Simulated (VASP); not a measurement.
Write the native input for VASP 6.6.1 that does the following.

```
Task                   : single point
Functional             : r2SCAN
Potentials or basis    : VASP PAW PBE potentials, release 64 (Cu, Sn_d, Sb)
Cutoff                 : 520 eV
k mesh                 : 8 × 8 × 4
Occupations            : fermi-dirac, width 0.1172 eV
Spin                   : no spin polarisation
Dipole correction      : no
Further INCAR settings : ALGO = Normal; EDIFF = 1e-06; NBANDS = 36
```

Crystal: CuSn2Sb3.

```
CELL_PARAMETERS angstrom
4.12735 0.00000 0.00000
0.00000 4.12735 0.00000
0.00000 0.00000 9.10973
ATOMIC_POSITIONS crystal
Cu 0.00000 0.00000 0.00000
Sn 0.00000 0.50000 0.73650
Sn 0.50000 0.00000 0.26350
Sb 0.50000 0.50000 0.00000
Sb 0.00000 0.50000 0.38350
Sb 0.50000 0.00000 0.61650
```

The input as run:

POSCAR

```
CuSn2Sb3
1.0
    4.1273510000      0.0000000000      0.0000000000
    0.0000000000      4.1273510000      0.0000000000
    0.0000000000      0.0000000000      9.1097300000
Cu Sn Sb
1 2 3
Direct
    0.0000000000      0.0000000000      0.0000000000
    0.0000000000      0.5000000000      0.7365000000
    0.5000000000      0.0000000000      0.2635000000
    0.5000000000      0.5000000000      0.0000000000
    0.0000000000      0.5000000000      0.3835000000
    0.5000000000      0.0000000000      0.6165000000
```

INCAR.step1

```
ALGO = Normal
EDIFF = 1E-4
ENCUT = 520
GGA = PE
ISMEAR = -1
LASPH = T
LCHARG = F
LREAL = F
LWAVE = T
NBANDS = 36
NELM = 100
PREC = Accurate
SIGMA = 0.1172
```

INCAR.step2

```
ALGO = Normal
EDIFF = 1E-6
ENCUT = 520
ISIF = 2
ISMEAR = -1
ISTART = 1
LASPH = T
LCHARG = F
LMIXTAU = T
LREAL = F
LWAVE = F
METAGGA = R2SCAN
NBANDS = 36
NELM = 100
PREC = Accurate
SIGMA = 0.1172
```

KPOINTS

```
k-points
0
Gamma
  8 8 4
```

Potentials or basis: VASP PAW PBE potentials, release 64 (Cu, Sn_d, Sb).

Run with:

```bash
$ cat potpaw_PBE.64/Cu/POTCAR potpaw_PBE.64/Sn_d/POTCAR potpaw_PBE.64/Sb/POTCAR > POTCAR
$ cp INCAR.step1 INCAR
$ mpirun -np 1 vasp_std > vasp.out
$ cp INCAR.step2 INCAR
$ mpirun -np 1 vasp_std > vasp.out
```

Results of the run:

| Quantity | Value |
| --- | --- |
| Pressure | -1.1 GPa |
| Largest force | 0.094 eV/Å |
| Band gap on the k mesh | zero (bands 27 and 28 overlap by 2.21 eV) |

Caveat: the PAW data sets were made with another functional, which shifts forces and pressure a little; spin-orbit coupling is left out, which moves the levels of the heavy elements.

Wall time 22 min on 1 thread of Intel Xeon 8481C (shared host), peak memory 0.45 GiB.
